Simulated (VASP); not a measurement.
Ni, 2 atoms in the cell. The structure is cubic, space group Fm-3m (No. 225). Conventional cell: a = 3.538 Å, b = 3.538 Å, c = 3.538 Å, α = 90.00°, β = 90.00°, γ = 90.00°. Within 3.3 Å of Ni (site symmetry m-3m) lie 12 Ni at 2.50 Å. 

- Program: VASP 6.6.1
- Task: single point
- Functional: r2SCAN
- Potentials or basis: VASP PAW PBE potentials, release 64 (Ni)
- Cutoff: 660 eV
- k mesh: 14 × 14 × 7
- Occupations: fermi-dirac, width 0.05 eV
- Spin: collinear spin, ferromagnetic start
- Starting moments: [2.0, 2.0] μB
- Dipole correction: no
- Further INCAR settings: ALGO = Normal; EDIFF = 1e-06; NBANDS = 21

Potentials or basis: VASP PAW PBE potentials, release 64 (Ni).

Run with:

```sh
$ cat potpaw_PBE.64/Ni/POTCAR > POTCAR
$ cp INCAR.step1 INCAR
$ mpirun -np 1 vasp_std > vasp.out
$ cp INCAR.step2 INCAR
$ mpirun -np 1 vasp_std > vasp.out
```

Hardware: 1 thread of Oxide Virtual Turin-like Processor (shared host).

**Question.** How long does it take, and how much memory?

**Answer.** Run time: 17 min on 1 thread of Oxide Virtual Turin-like Processor, on a shared host, peak memory 0.25 GiB. Counts: k points 144.
